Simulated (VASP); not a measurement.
**B: single point with LDA**

B:

```
B
1.0
     1.65112    0.00000    0.00000
    -0.82556    1.42991    0.00000
     0.00000    0.00000    2.98902
B
2
Direct
  0.33333 0.66667 0.25000
  0.66667 0.33333 0.75000
```

This isn't the form of B at room conditions, which is rhombohedral.

```yaml
Program: VASP 6.6.1
Task: single point
Functional: LDA
Potentials_or_basis: VASP PAW LDA potentials, release 64 (B)
Cutoff: 500 eV
k_mesh: 24 × 24 × 13
Occupations: fermi-dirac, width 0.08 eV
Spin: no spin polarisation
```

```yaml
Pressure: 330.9 GPa
Band_gap_on_the_k_mesh: zero (bands 3 and 4 overlap by 10.74 eV)
```

Stress tensor (GPa, compression positive):
```
331.10   0.00   0.00
  0.00 331.10   0.00
  0.00   0.00 330.59
```

Levels at points of the mesh, in eV from the Fermi level:
| k point | band 1 | band 2 | band 3 | band 4 | band 5 | band 6 |
| --- | --- | --- | --- | --- | --- | --- |
| (0.00, 0.00, 0.00) | -25.71 | -16.56 | -8.43 | 19.91 | 23.22 | 23.22 |
| (0.50, 0.00, 0.00) | -14.89 | -11.54 | -1.28 | 2.19 | 3.52 | 9.04 |

Wall time 11 s on 1 thread of Intel Xeon 8481C, with other jobs on the host, peak memory 0.13 GiB.

Caveat: the cell stands under pressure.
